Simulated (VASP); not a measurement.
# Ba7Hf8O23 (a cell with a defect) in VASP: further runs

Ba7Hf8O23 (a cell with a defect) is run at these levels: PBEsol; tasks: single point, relaxation of the atoms.

Program: VASP 6.6.1. These are calculated values, not measurements. Logs are shortened: lines on timing, memory, paths and dates and some standing lists are left out, and cuts for length are marked.

### Step 1. The cell of the first run

The cell holds a defect, 38 atoms: a = 8.315 Å, b = 8.315 Å, c = 8.315 Å, α = 90.00°, β = 90.00°, γ = 90.00°.

### Step 2. Single point, PBEsol

Contents of INCAR:

```
SYSTEM = Ba7Hf8O23
PREC = Accurate ; ENCUT = 520
EDIFF = 1E-6 ; ISMEAR = -1
SIGMA = 0.05 ; LREAL = Auto
LASPH = .TRUE. ; NELM = 120
ALGO = Normal ; ISIF = 2
LWAVE = .FALSE. ; LCHARG = .FALSE.
GGA = PS ; NBANDS = 169
ISYM = -1 ; GGA_COMPAT = .FALSE.
```

Contents of KPOINTS:

```
explicit points
1
Reciprocal
  0.25000000   0.25000000   0.25000000 1
```

Contents of POSCAR:

```
Ba7Hf8O23
1.0
    8.3151870000      0.0000000000      0.0000000000
    0.0000000000      8.3151870000      0.0000000000
    0.0000000000      0.0000000000      8.3151870000
Ba Hf O
7 8 23
Direct
    0.9845220000      0.9853740000      0.9988930000
    0.9933040000      0.9942410000      0.4981800000
    0.9905870000      0.5104210000      0.9990150000
    0.9873270000      0.5088380000      0.4996580000
    0.5095640000      0.9914250000      0.9991860000
    0.5079940000      0.9882240000      0.4993670000
    0.5081700000      0.5091210000      0.9994300000
    0.2495090000      0.2503500000      0.2304540000
    0.2491850000      0.2500920000      0.7679570000
    0.2513320000      0.7469310000      0.2540370000
    0.2511020000      0.7474450000      0.7444780000
    0.7461130000      0.2522470000      0.2540440000
    0.7464700000      0.2519570000      0.7445230000
    0.7456750000      0.7464650000      0.2524440000
    0.7453790000      0.7462850000      0.7459290000
    0.2246800000      0.2255630000      0.9992400000
    0.2516670000      0.7705170000      0.9994370000
    0.2321250000      0.7418600000      0.4992540000
    0.7695740000      0.2525640000      0.9994490000
    0.7409910000      0.2329560000      0.4992770000
    0.7447740000      0.7456540000      0.9993520000
    0.7605350000      0.7614720000      0.4994440000
    0.0085360000      0.2535910000      0.2836480000
    0.0079080000      0.2522850000      0.7165620000
    0.9994720000      0.7532600000      0.2406200000
    0.9994420000      0.7534240000      0.7583410000
    0.4963730000      0.2461030000      0.2347730000
    0.4962110000      0.2457010000      0.7642200000
    0.4990200000      0.7614840000      0.2430680000
    0.4989730000      0.7617290000      0.7557890000
    0.2527480000      0.0093730000      0.2835900000
    0.2514270000      0.0088110000      0.7165020000
    0.2453050000      0.4972360000      0.2346430000
    0.2447560000      0.4971230000      0.7641970000
    0.7524120000      0.0003190000      0.2406010000
    0.7525640000      0.0003380000      0.7583660000
    0.7606600000      0.4998620000      0.2431040000
    0.7608240000      0.4998640000      0.7557190000
```

Potentials or basis: VASP PAW PBE potentials, release 64 (Ba_sv, Hf_pv, O).

On the command line:

```sh
> cat potpaw_PBE.64/Ba_sv/POTCAR potpaw_PBE.64/Hf_pv/POTCAR potpaw_PBE.64/O/POTCAR > POTCAR
> mpirun -np 1 vasp_std > vasp.out
```

OUTCAR:

```text
SYSTEM = Ba7Hf8O23
   PREC = Accurate
   ENCUT = 520
   EDIFF = 1E-6
   ISMEAR = -1
   LREAL = Auto
   LASPH = .TRUE.
   NELM = 120
   ISIF = 2
   GGA = PS
   ISYM = -1

 ion  position               nearest neighbor table
   1  0.985  0.985  0.999-  36 2.78  26 2.78  35 2.79  25 2.79  21 2.82  16 2.82  17 2.85  19 2.85
                            24 3.24  32 3.24  31 3.26  23 3.26  15 3.51  14 3.51  11 3.65  13 3.65
   2  0.993  0.994  0.498-  22 2.74  23 2.80  31 2.80  24 2.81  32 2.81  20 2.89  18 2.89  35 2.93
                            25 2.93  36 2.95  26 2.95  14 3.56  15 3.57  12 3.60  10 3.60  13 3.61
   3  0.991  0.510  0.999-  38 2.78  37 2.79  19 2.82  21 2.83  26 2.84  25 2.85  34 2.88  33 2.89
                            17 3.06  16 3.07  24 3.18  23 3.19  15 3.53  14 3.53   9 3.61   8 3.61
   4  0.987  0.509  0.500-  23 2.79  24 2.80  18 2.81  22 2.82  38 2.84  37 2.85  26 2.96  25 2.96
                            34 3.07  20 3.08  33 3.08  15 3.48  14 3.49  13 3.57  12 3.57  11 3.59
   5  0.510  0.991  0.999-  30 2.78  29 2.79  17 2.82  21 2.83  36 2.85  35 2.85  28 2.88  27 2.89
                            19 3.06  16 3.07  32 3.19  31 3.19  15 3.53  14 3.53   8 3.61   9 3.61
   6  0.508  0.988  0.499-  31 2.78  32 2.80  20 2.81  22 2.82  30 2.85  29 2.85  35 2.96  36 2.96
                            28 3.07  27 3.07  18 3.08  15 3.49  14 3.49  11 3.57  10 3.57  13 3.59
   7  0.508  0.509  0.999-  21 2.78  29 2.92  37 2.92  30 2.92  38 2.92  33 2.93  27 2.94  28 2.94
                            34 2.94  17 3.05  19 3.05  16 3.33  14 3.50  15 3.50   8 3.60  10 3.60
   8  0.250  0.250  0.230-  16 1.94  31 2.05  23 2.05  27 2.05  33 2.05   7 3.60   5 3.61   3 3.61
                             1 3.66   2 3.75   6 3.79   4 3.79   9 3.85
   9  0.249  0.250  0.768-  16 1.94  24 2.05  32 2.05  28 2.05  34 2.05   7 3.60   3 3.61   5 3.61
                             1 3.66   2 3.75   4 3.79   6 3.79   8 3.85
  10  0.251  0.747  0.254-  18 2.05  29 2.07  33 2.08  25 2.10  17 2.13  31 2.20   6 3.57   4 3.59
                             7 3.60   2 3.60   3 3.61   5 3.64   1 3.65
  11  0.251  0.747  0.744-  18 2.05  30 2.07  34 2.09  26 2.10  17 2.13  32 2.19   6 3.57   4 3.59
                             7 3.60   2 3.61   3 3.61   5 3.64   1 3.65
  12  0.746  0.252  0.254-  20 2.05  37 2.06  27 2.08  35 2.10  19 2.13  23 2.20   4 3.57   6 3.59
                             2 3.60   7 3.60   5 3.61   3 3.64   1 3.65
  13  0.746  0.252  0.745-  20 2.05  38 2.07  28 2.09  36 2.10  19 2.13  24 2.19   4 3.57   6 3.59
                             7 3.60   2 3.61   5 3.61   3 3.64   1 3.65
  14  0.746  0.746  0.252-  37 2.06  29 2.06  22 2.06  21 2.10  25 2.11  35 2.11   6 3.49   4 3.49
                             7 3.50   1 3.51   5 3.53   3 3.53   2 3.56
  15  0.745  0.746  0.746-  30 2.05  38 2.05  22 2.06  21 2.11  36 2.12  26 2.12   4 3.48   6 3.49
                             7 3.50   1 3.51   3 3.53   5 3.53   2 3.57
  16  0.225  0.226  0.999-   8 1.94   9 1.94   1 2.82   3 3.07   5 3.07   7 3.33
  17  0.252  0.771  0.999-  10 2.13  11 2.13   5 2.82   1 2.85   7 3.05   3 3.06
  18  0.232  0.742  0.499-  10 2.05  11 2.05   4 2.81   2 2.89   6 3.08
  19  0.770  0.253  0.999-  12 2.13  13 2.13   3 2.82   1 2.85   7 3.05   5 3.06
  20  0.741  0.233  0.499-  13 2.05  12 2.05   6 2.81   2 2.89   4 3.08
  21  0.745  0.746  0.999-  14 2.10  15 2.11   7 2.78   1 2.82   5 2.83   3 2.83
  22  0.761  0.761  0.499-  15 2.06  14 2.06   2 2.74   6 2.82   4 2.82
  23  0.009  0.254  0.284-   8 2.05  12 2.20   4 2.79   2 2.80   3 3.19   1 3.26
  24  0.008  0.252  0.717-   9 2.05  13 2.19   4 2.80   2 2.81   3 3.18   1 3.24
  25  0.999  0.753  0.241-  10 2.10  14 2.11   1 2.79   3 2.85   2 2.93   4 2.96
  26  0.999  0.753  0.758-  11 2.10  15 2.12   1 2.78   3 2.84   2 2.95   4 2.96
  27  0.496  0.246  0.235-   8 2.05  12 2.08   5 2.89   7 2.94   6 3.07
  28  0.496  0.246  0.764-   9 2.05  13 2.09   5 2.88   7 2.94   6 3.07
  29  0.499  0.761  0.243-  14 2.06  10 2.07   5 2.79   6 2.85   7 2.92
  30  0.499  0.762  0.756-  15 2.05  11 2.07   5 2.78   6 2.85   7 2.92
  31  0.253  0.009  0.284-   8 2.05  10 2.20   6 2.78   2 2.80   5 3.19   1 3.26
  32  0.251  0.009  0.717-   9 2.05  11 2.19   6 2.80   2 2.81   5 3.19   1 3.24
  33  0.245  0.497  0.235-   8 2.05  10 2.08   3 2.89   7 2.93   4 3.08
  34  0.245  0.497  0.764-   9 2.05  11 2.09   3 2.88   7 2.94   4 3.07
  35  0.752  0.000  0.241-  12 2.10  14 2.11   1 2.79   5 2.85   2 2.93   6 2.96
  36  0.753  0.000  0.758-  13 2.10  15 2.12   1 2.78   5 2.85   2 2.95   6 2.96
  37  0.761  0.500  0.243-  14 2.06  12 2.06   3 2.79   4 2.85   7 2.92
  38  0.761  0.500  0.756-  15 2.05  13 2.07   3 2.78   4 2.84   7 2.92

IMPORTANT INFORMATION: All symmetrisations will be switched off!
NOSYMM: (Re-)initialisation of all symmetry stuff for point group C_1.

----------------------------------------------------------------------------------------

                                     Primitive cell

  volume of cell :     574.9314

  direct lattice vectors                    reciprocal lattice vectors
     8.315187000  0.000000000  0.000000000     0.120261877  0.000000000  0.000000000
     0.000000000  8.315187000  0.000000000     0.000000000  0.120261877  0.000000000
     0.000000000  0.000000000  8.315187000     0.000000000  0.000000000  0.120261877

  length of vectors
     8.315187000  8.315187000  8.315187000     0.120261877  0.120261877  0.120261877

  position of ions in fractional coordinates (direct lattice)
     0.984522000  0.985374000  0.998893000
     0.993304000  0.994241000  0.498180000
     0.990587000  0.510421000  0.999015000
     0.987327000  0.508838000  0.499658000
     0.509564000  0.991425000  0.999186000
     0.507994000  0.988224000  0.499367000
[... 30 lines left out ...]
     0.760660000  0.499862000  0.243104000
     0.760824000  0.499864000  0.755719000

  ion indices of the primitive-cell ions
   primitive index   ion index
                 1           1
                 2           2
                 3           3
                 4           4
                 5           5
                 6           6
[... 30 lines left out ...]
                37          37
                38          38

----------------------------------------------------------------------------------------

 KPOINTS: explicit points

Read explicit list of k-points.

 Found      1 k-points:

 Following reciprocal coordinates:
            Coordinates               Weight
  0.250000  0.250000  0.250000      1.000000
   k-points           NKPTS =      1   k-points in BZ     NKDIM =      1   number of bands    NBANDS=    169
   number of dos      NEDOS =    301   number of ions     NIONS =     38
   total plane-waves  NPLWV = 262144
   dimension x,y,z NGX =    64 NGY =   64 NGZ =   64
   dimension x,y,z NGXF=   128 NGYF=  128 NGZF=  128
   ions per type =               7   8  23
   NGX,Y,Z   is equivalent  to a cutoff of  12.80, 12.80, 12.80 a.u.
   NGXF,Y,Z  is equivalent  to a cutoff of  25.59, 25.59, 25.59 a.u.
 SYSTEM =  Ba7Hf8O23
   PREC   = accura    normal or accurate (medium, high low for compatibility)
   ISTART =      0    job   : 0-new  1-cont  2-samecut
   ICHARG =      2    charge: 1-file 2-atom 10-const
   ISPIN  =      1    spin polarized calculation?
   LNONCOLLINEAR =      F non collinear calculations
   LSORBIT =      F    spin-orbit coupling
   LASPH  =      T    aspherical Exc in radial PAW
   ENCUT  =  520.0 eV  38.22 Ry    6.18 a.u.  15.46 15.46 15.46*2*pi/ulx,y,z
   NELM   =    120;   NELMIN=  2; NELMDL= -5     # of ELM steps
   EDIFF  = 0.1E-05   stopping-criterion for ELM
   LREAL  =      T    real-space projection
   EDIFFG = 0.1E-04   stopping-criterion for IOM
   NSW    =      0    number of steps for IOM
   IBRION =     -1    ionic relax: 0-MD 1-quasi-New 2-CG
   NFREE  =      0    steps in history (QN), initial steepest desc. (CG)
   ISIF   =      2    stress and relaxation
   ISYM   =     -1    0-nonsym 1-usesym 2-fastsym
   POTIM  = 0.5000    time-step for ionic-motion
   TEBEG  =    0.0;   TEEND  =   0.0 temperature during run
   PSTRESS=    0.0 pullay stress
   NELECT =     288.0000    total number of electrons
   NUPDOWN=      -1.0000    fix difference up-down
   EMIN   =  10.00;   EMAX   =-10.00  energy-range for DOS
   EFERMI =   0.00;   METHOD = LEGACY
   ISMEAR =    -1;   SIGMA  =   0.05  broadening in eV -4-tet -1-fermi 0-gaus
   EFERMI_NEDOS =   21; number of points for ismear=-14 and -15
   IALGO  =     38    algorithm
   IMIX   =      4    mixing-type and parameters
     AMIX     =   0.40;   BMIX     =  1.00
     AMIX_MAG =   1.60;   BMIX_MAG =  1.00
  volume/ion in A,a.u.               =      15.13       102.10
  Fermi-wavevector in a.u.,A,eV,Ry     =   1.300170  2.456966 22.999878  1.690443
  Thomas-Fermi vector in A             =   2.431387
   LORBIT       =      0    0 simple, 1 ext, 2 COOP (PROOUT), +10 PAW based schemes
   GGA     = PS    functional components
   LHFCALC =     F    Hartree Fock is set to
   AEXX    =    0.0000 exact exchange contribution
   IVDW    =     0    specifies the selected vdW correction
   LEPSILON=     F    determine dielectric tensor
   LRPA    =     F    only Hartree local field effects (RPA)
 non-spin polarized calculation
  energy-cutoff  :      520.00
  volume of cell :      574.93
 maximum number of plane-waves:     15468
 NGX is ok and might be reduce to    64
   NGX = 31   NGY = 31   NGZ = 31

 number of electron     288.0000025 magnetization

 Free energy of the ion-electron system (eV)
  ---------------------------------------------------
  ext. energy  EPLUGINS =         0.00000000
  ---------------------------------------------------
  free energy    TOTEN  =      -346.96780140 eV

  energy without entropy =     -346.96780140  energy(sigma->0) =     -346.96780140

 E-fermi :   2.9863     XC(G=0): -10.6950

 val. band max:        1.7475589015   @ k =   0.2500   0.2500   0.2500
 cond. band min:       4.7258064082   @ k =   0.2500   0.2500   0.2500
 fundamental gap:      2.9782475067
 Fermi energy:         2.9863275879

 k-point     1 :       0.2500    0.2500    0.2500
  band No.  band energies     occupation
      1     -27.8031      2.00000
      2     -27.6293      2.00000
      3     -27.3173      2.00000
      4     -27.3161      2.00000
      5     -27.3012      2.00000
      6     -27.3011      2.00000
[... 148 lines left out ...]
    155       7.4737      0.00000
    156       7.5114      0.00000
 [bands above 156 left out]

------------------------ aborting loop because EDIFF is reached ----------------------------------------

  FORCE on cell =-STRESS in cart. coord.  units (eV):
  Direction    XX          YY          ZZ          XY          YZ          ZX
  --------------------------------------------------------------------------------------
  -------------------------------------------------------------------------------------
  Total       -7.5392887     -7.5409033     -1.5858433     -1.9594544     -1.4899389     -1.4950833
  in kB      -21.0099439    -21.0144435     -4.4193132     -5.4604658     -4.1520540     -4.1663900
  external PRESSURE =     -15.4812335 kB  Pullay stress =       0.0000000 kB

 VOLUME and BASIS-vectors are now :
 -----------------------------------------------------------------------------
  energy-cutoff  :      520.00
  volume of cell :      574.93
      direct lattice vectors                 reciprocal lattice vectors
     8.315187000  0.000000000  0.000000000     0.120261877  0.000000000  0.000000000
     0.000000000  8.315187000  0.000000000     0.000000000  0.120261877  0.000000000
     0.000000000  0.000000000  8.315187000     0.000000000  0.000000000  0.120261877

 POSITION                                       TOTAL-FORCE (eV/Angst)
 -----------------------------------------------------------------------------------
      8.18648      8.19357      8.30598         0.074931      0.076080      0.012366
      8.25951      8.26730      4.14246         0.004747      0.002932     -0.002004
      8.23692      4.24425      8.30700         0.077933     -0.038933      0.001034
      8.20981      4.23108      4.15475         0.024940     -0.005756      0.001541
      4.23712      8.24388      8.30842        -0.039010      0.079106     -0.006526
      4.22407      8.21727      4.15233        -0.006568      0.023209      0.012608
[... 30 lines left out ...]
      6.32503      4.15645      2.02146        -0.054411     -0.001062      0.050931
      6.32639      4.15646      6.28394        -0.056658     -0.004581     -0.053726
 -----------------------------------------------------------------------------------
    total drift:                                0.005428      0.003887     -0.004022

  FREE ENERGIE OF THE ION-ELECTRON SYSTEM (eV)
  ---------------------------------------------------
  free  energy   TOTEN  =      -346.9678014044 eV

  energy  without entropy=     -346.9678014043  energy(sigma->0) =     -346.96780140
```

It took 5.2 min on 1 thread of Intel Xeon Platinum 8259CL at 2.50GHz (Skylake/Cascade Lake), shared host; peak memory 0.59 GiB.

What came out:

```
Free energy            : -346.9678 eV
Pressure               : -1.5 GPa
Largest force          : 0.107 eV/Å
Band gap on the k mesh : 2.98 eV
```

Forces on the atoms (eV/Å):
```
Ba   0.075  0.076  0.012
Ba   0.005  0.003 -0.002
Ba   0.078 -0.039  0.001
Ba   0.025 -0.006  0.002
Ba  -0.039  0.079 -0.007
Ba  -0.007  0.023  0.013
Ba  -0.049 -0.050  0.004
Hf   0.000  0.007 -0.045
Hf   0.007  0.002  0.044
Hf   0.007 -0.002 -0.009
Hf   0.006 -0.003  0.008
Hf  -0.004  0.001 -0.006
Hf  -0.004  0.005  0.006
Hf  -0.002  0.003 -0.021
Hf   0.002  0.006  0.019
O    0.038  0.038 -0.001
O   -0.001 -0.059  0.000
O    0.068  0.003  0.003
O   -0.058  0.000  0.003
O    0.004  0.070  0.001
O    0.006  0.005 -0.001
O   -0.047 -0.048  0.000
O    0.015 -0.015 -0.101
O    0.015 -0.014  0.096
O    0.001 -0.020  0.039
O    0.000 -0.014 -0.043
O   -0.001  0.017  0.041
O    0.001  0.018 -0.043
O   -0.002 -0.054  0.054
O   -0.003 -0.058 -0.054
O   -0.016  0.017 -0.103
O   -0.017  0.015  0.097
O    0.015 -0.001  0.043
O    0.019  0.003 -0.042
O   -0.016  0.000  0.039
O   -0.012 -0.004 -0.042
O   -0.054 -0.001  0.051
O   -0.057 -0.005 -0.054
```

Stress tensor (GPa, compression positive):
```
-2.10 -0.55 -0.42
-0.55 -2.10 -0.42
-0.42 -0.42 -0.44
```

Levels at points of the mesh, in eV from the valence-band top:
| k point | band 140 | band 141 | band 142 | band 143 | band 144 | band 145 | band 146 | band 147 | band 148 | band 149 |
| --- | --- | --- | --- | --- | --- | --- | --- | --- | --- | --- |
| (0.25, 0.25, 0.25) | -0.30 | -0.10 | -0.07 | -0.03 | 0.00 | 2.98 | 4.33 | 4.35 | 4.41 | 4.57 |

Caveat: the PAW data sets were made with another functional, which shifts forces and pressure a little; spin-orbit coupling is left out, which moves the levels of the heavy elements.

[end of part 1 of 2]
